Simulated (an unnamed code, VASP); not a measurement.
## One calculation of BN, two programs

INCAR

```
  ALGO = Normal
  EDIFF = 1E-6
  ENCUT = 600
  GGA = PE
  GGA_COMPAT = F
  ISIF = 2
  ISMEAR = 0
  IVDW = 12
  LASPH = T
  LCHARG = T
  LELF = T
  LREAL = F
  LVHAR = T
  LWAVE = F
  NBANDS = 16
  NELM = 120
  PREC = Accurate
  SIGMA = 0.1
```

The input KPOINTS:

```
k-points
0
Gamma
  9 9 4
```

Contents of POSCAR:

```
BN
1.0
    2.5400000000      0.0000000000      0.0000000000
   -1.2700000000      2.1997045000      0.0000000000
    0.0000000000      0.0000000000      4.2000000000
B N
2 2
Direct
    0.3333333000      0.6666667000      0.0000000000
    0.6666667000      0.3333333000      0.5000000000
    0.3333333000      0.6666667000      0.3770000000
    0.6666667000      0.3333333000      0.8770000000
```

Input for the unnamed code:

```yaml
crystal:
  lattice:
    - [2.54, 0.0, 0.0]
    - [-1.27, 2.1997045, 0.0]
    - [0.0, 0.0, 4.2]
  atoms:
    - { symbol: B, position: [0.3333333, 0.6666667, 0.0] }
    - { symbol: B, position: [0.6666667, 0.3333333, 0.5] }
    - { symbol: "N", position: [0.3333333, 0.6666667, 0.377] }
    - { symbol: "N", position: [0.6666667, 0.3333333, 0.877] }
basis:
  ecutwfc: 420
kpoints:
  mp_grid: { grid: [9, 9, 4] }
hamiltonian:
  xc: pbe
  dispersion: d3bj
  pseudopotentials: { kind: paw, paw: { folder: soft_1 } }
scf:
  occupations: { method: gaussian, width: 0.1 }
output:
  forces: true
  stress: true
  eigenvalues: true
```

Alike in both runs: task single point; functional PBE; dispersion D3(BJ); k mesh 9 × 9 × 4; occupations gaussian, width 0.1 eV; no spin polarisation.

|  | VASP | unnamed code |
| --- | --- | --- |
| version | VASP 6.6.1 | unnamed code |
| potentials or method | VASP PAW PBE potentials, release 64 (B, N) | scalar-relativistic, plane waves, PAW |
| plane-wave cutoff (eV) | 600 | 420 |
| valence electrons in the cell | 16 | 16 |

|  | VASP | unnamed code | unnamed code less VASP |
| --- | --- | --- | --- |
| gap on the k mesh at the Fermi level (eV) | 5.34 | 5.36 | +0.013 |
| least direct gap on the mesh (eV) | 8.39 | 8.39 | +0.002 |
| pressure (GPa) | 1.0 | 0.7 | -0.23 |
| traceless stress, the component that is largest in VASP (GPa) | -0.08 | -0.01 | +0.077 |
| rms of the force components (eV/Å) | 0.142 | 0.139 | -0.0031 |

Atom by atom the forces differ by 0.003 eV/Å (rms over components).

How long it took:

|  | unnamed code | VASP |
| --- | --- | --- |
| wall time | 0.37 s | not given |
| run on | 4 threads | 1 core |
| processor | Intel Xeon 6975P-C (Granite Rapids) | Intel Xeon 8259CL |
| launch command | `dft run input.yaml --threads 4 --pin off --max-ram 12288MiB --backend cpu --events-out ev --progress --plain --runs-dir out` | `mpirun -np 1 vasp_std > vasp.out` |

Each time is that of a single run on a shared host, so it is rough. A run may also have computed things that aren't shown. The unnamed code was a development build.
